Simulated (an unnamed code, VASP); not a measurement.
# Two plane-wave programs on In3As

INCAR

```
ALGO = Normal ; EDIFF = 1E-6
EDIFFG = -0.04 ; ENCUT = 600
GGA = PE ; IBRION = 2
ISIF = 3 ; ISMEAR = 0
LASPH = T ; LCHARG = F
LREAL = F ; LWAVE = F
NELM = 100 ; NSW = 90
PREC = Accurate ; SIGMA = 0.1
```

KPOINTS

```
k-points
0
Gamma
  4 4 4
```

POSCAR

```
In3As
1.0
    3.9703679700      0.0000000000      0.0000000000
    0.0000000000      5.8485861200      0.0000000000
   -1.2691651200      0.0000000000      4.1230420100
In As
3 1
Direct
    0.5000000000      0.8029736000      0.0000000000
    0.5000000000      0.1970264000      0.0000000000
    0.0000000000      0.0000000000      0.0000000000
    0.5000000000      0.5000000000      0.0000000000
```

Input for the unnamed code:

```yaml
crystal:
  lattice:
    - [3.97036797, 0.0, 0.0]
    - [0.0, 5.84858612, 0.0]
    - [-1.26916512, 0.0, 4.12304201]
  atoms:
    - { symbol: In, position: [0.5, 0.8029736, 0.0] }
    - { symbol: In, position: [0.5, 0.1970264, 0.0] }
    - { symbol: In, position: [0.0, 0.0, 0.0] }
    - { symbol: As, position: [0.5, 0.5, 0.0] }
basis:
  ecutwfc: 420
kpoints:
  mp_grid: { grid: [4, 4, 4] }
hamiltonian:
  xc: pbe
scf:
  occupations: { method: gaussian, width: 0.1 }
  lower_state_search: "off"
output:
  forces: true
  stress: true
  eigenvalues: true
relax:
  adjacent_minimum: "off"
  f_tol: 0.04
  max_steps: 70
  cell: { stress_tol: 0.4 }
```

Alike in both runs: task relaxation of cell and atoms; functional PBE; k mesh 4 × 4 × 4; occupations gaussian, width 0.1 eV; no spin polarisation.

|  | VASP | unnamed code |
| --- | --- | --- |
| version | VASP 6.6.1 | unnamed code |
| potentials or method | VASP PAW PBE potentials, release 64 (In_d, As), cutoff 600 eV | scalar-relativistic, plane waves, PAW |
| valence electrons in the cell | 44 | 54 |

|  | VASP | unnamed code | unnamed code less VASP |
| --- | --- | --- | --- |
| gap on the k mesh at the Fermi level, each at its own relaxed structure (eV) | none | none | - |
| relaxed volume (Å³/atom) | 31.70 | 29.17 | -2.534 |
| relaxed cell length with the largest relative difference (Å) | 2.974 | 3.619 | +0.6452 |

A gap of «none» marks a metal or a gap that the smearing closes. One of these differences is far larger than is usual between the two programs; its cause wasn't traced. VASP's potentials hold 44 valence electrons a cell and the unnamed code's 54, so a difference there can come from the potentials and not from the codes.

The k mesh is coarse, so the values compare programs but aren't converged. Noted on VASP's run: the volume moved by over 15 %.

Time and hardware:

|  | unnamed code | VASP |
| --- | --- | --- |
| wall time | 97 s | not given |
| run on | 1 thread | 1 core |
| processor | Intel Xeon 6975P-C (Granite Rapids) | Intel Xeon Platinum 8488C (Sapphire Rapids) |
| launch command | `dft run input.yaml --threads 1 --pin off --max-ram 2560MiB --backend cpu --events-out ev --progress --plain --runs-dir out` | `mpirun -np 1 vasp_std > vasp.out` |

Each time is that of a single run on a shared host, so it is rough. The unnamed code's time covers its whole relaxation, of 28 steps. The unnamed code was a development build.
